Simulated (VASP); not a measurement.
Here is a VASP 6.6.1 calculation.

INCAR

```
  ALGO = Normal
  EDIFF = 1E-6
  ENCUT = 520
  GGA = PE
  ISIF = 2
  ISMEAR = 0
  IVDW = 12
  LASPH = True
  LCHARG = False
  LREAL = False
  LWAVE = False
  NBANDS = 20
  NELM = 80
  PREC = Accurate
  SIGMA = 0.05
```

Contents of KPOINTS:

```
k-points
0
Gamma
  9 9 4
```

File POSCAR:

```
WSe2
1.0
    2.8253378506      0.0000000000      0.0000000000
   -1.4126689253      3.2987197737      0.0000000000
    0.0000000000      0.0000000000      6.8423881836
W Se
1 2
Direct
    0.0000000000      0.0000000000      0.0000000000
    0.3333333333      0.6666666667      0.2405528385
    0.3333333333      0.6666666667      0.7594471615
```

Potentials or basis: VASP PAW PBE potentials, release 64 (W_sv, Se).

Run with:

```sh
$ cat potpaw_PBE.64/W_sv/POTCAR potpaw_PBE.64/Se/POTCAR > POTCAR
$ mpirun -np 1 vasp_std > vasp.out
```

Problem. Predict the pressure.

Solution. 11.4 GPa.

Problem. Estimate the band gap on the k mesh.

Solution. Zero (bands 13 and 14 overlap by 0.05 eV).

Problem. Estimate the dispersion energy per atom.

Solution. -0.442 eV.

Forces on the atoms (eV/Å):
```
W    0.000  1.591  0.000
Se   0.000 -0.796  0.673
Se   0.000 -0.796 -0.673
```

Caveat: the cell differs from its parent crystal (strain +e along x and -e along y -0.1500, strain +e along z and -e/2 along x and y -0.0233); the stress differs along the axes, from -13 to 41 GPa; spin-orbit coupling is left out, which moves the levels of the heavy elements; forces of over 1 eV/Å act on the atoms, so gaps and moduli don't describe the material at rest.

Timing: the PBE+D3(BJ) single point behind this (3 atoms in its input) took 77 s of wall time on one MPI rank of AMD EPYC 7R13 (Zen 3). The host was shared with other jobs, which can slow a run.
